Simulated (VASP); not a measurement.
## NiO: single point with PBE+U

Crystal: NiO.

```
Ni O
1.0
     0.00000    2.13379    2.13379
     2.13379    0.00000    2.13379
     4.26758    2.13379   -2.13379
Ni O
2 2
Direct
  0.00000 0.00000 0.00000
  0.50000 0.00000 0.50000
  0.75000 0.50000 0.25000
  0.25000 0.50000 0.75000
```

```
Program             : VASP 6.6.1
Task                : single point
Functional          : PBE
Potentials or basis : VASP PAW PBE potentials, release 64 (Ni_sv_GW, O)
Cutoff              : 700 eV
k mesh              : 6 × 6 × 6
Occupations         : gaussian, width 0.05 eV
Spin                : collinear spin, antiferromagnetic start
Starting moments    : [2.0, -2.0, 0.0, 0.0] μB
Hubbard terms       : Ni d U = 6.2 eV
```

```
Pressure                                              : -4.1 GPa
Band gap on the k mesh                                : 2.73 eV
Net moment                                            : 0.00 μB per cell
Site moments                                          : Ni +1.75, -1.75; O +0.00 μB
Valence electrons inside the program's atomic spheres : Ni 16.07; O 5.00
```

Stress tensor (GPa, compression positive):
```
-4.13 -0.09  0.09
-0.09 -4.13  0.09
 0.09  0.09 -4.13
```

Levels at points of the mesh, in eV from the valence-band top:
Spin up:
| k point | band 20 | band 21 | band 22 | band 23 | band 24 | band 25 | band 26 | band 27 | band 28 | band 29 |
| --- | --- | --- | --- | --- | --- | --- | --- | --- | --- | --- |
| (0.00, 0.00, 0.00) | -0.82 | -0.82 | -0.81 | -0.66 | -0.66 | 2.73 | 4.64 | 4.64 | 6.86 | 11.06 |
| (0.50, 0.00, 0.00) | -1.95 | -1.57 | -1.53 | -1.17 | -0.56 | 4.56 | 4.60 | 8.49 | 8.78 | 10.74 |
| (0.00, 0.50, 0.00) | -2.11 | -2.11 | -1.64 | -0.57 | -0.46 | 4.82 | 4.93 | 6.86 | 7.19 | 11.06 |
| (0.00, 0.00, 0.50) | -1.70 | -1.28 | -1.28 | 0.00 | 0.00 | 4.48 | 4.48 | 5.46 | 5.59 | 13.01 |
Spin down:
| k point | band 20 | band 21 | band 22 | band 23 | band 24 | band 25 | band 26 | band 27 | band 28 | band 29 |
| --- | --- | --- | --- | --- | --- | --- | --- | --- | --- | --- |
| (0.00, 0.00, 0.00) | -0.82 | -0.82 | -0.81 | -0.66 | -0.66 | 2.73 | 4.64 | 4.64 | 6.86 | 11.06 |
| (0.50, 0.00, 0.00) | -1.95 | -1.57 | -1.53 | -1.17 | -0.56 | 4.56 | 4.60 | 8.49 | 8.78 | 10.74 |
| (0.00, 0.50, 0.00) | -2.11 | -2.11 | -1.64 | -0.57 | -0.46 | 4.82 | 4.93 | 6.86 | 7.19 | 11.06 |
| (0.00, 0.00, 0.50) | -1.70 | -1.28 | -1.28 | 0.00 | 0.00 | 4.48 | 4.48 | 5.46 | 5.59 | 13.01 |

Eigenvalues of the final occupation matrices:
| site | spin | trace | eigenvalues |
| --- | --- | --- | --- |
| site 1 d | 1 | 4.74 | 0.94 0.94 0.94 0.96 0.96 |
| site 1 d | 2 | 2.99 | 0.10 0.10 0.93 0.93 0.93 |
| site 2 d | 1 | 2.99 | 0.10 0.10 0.93 0.93 0.93 |
| site 2 d | 2 | 4.74 | 0.94 0.94 0.94 0.96 0.96 |

It took 4.3 min on 1 thread of AMD EPYC 7R13 Processor (Zen 3), on a shared host, peak memory 0.26 GiB.

Caveat: the cell stands under tension. The state reached can hang on the start; a lower one may exist.
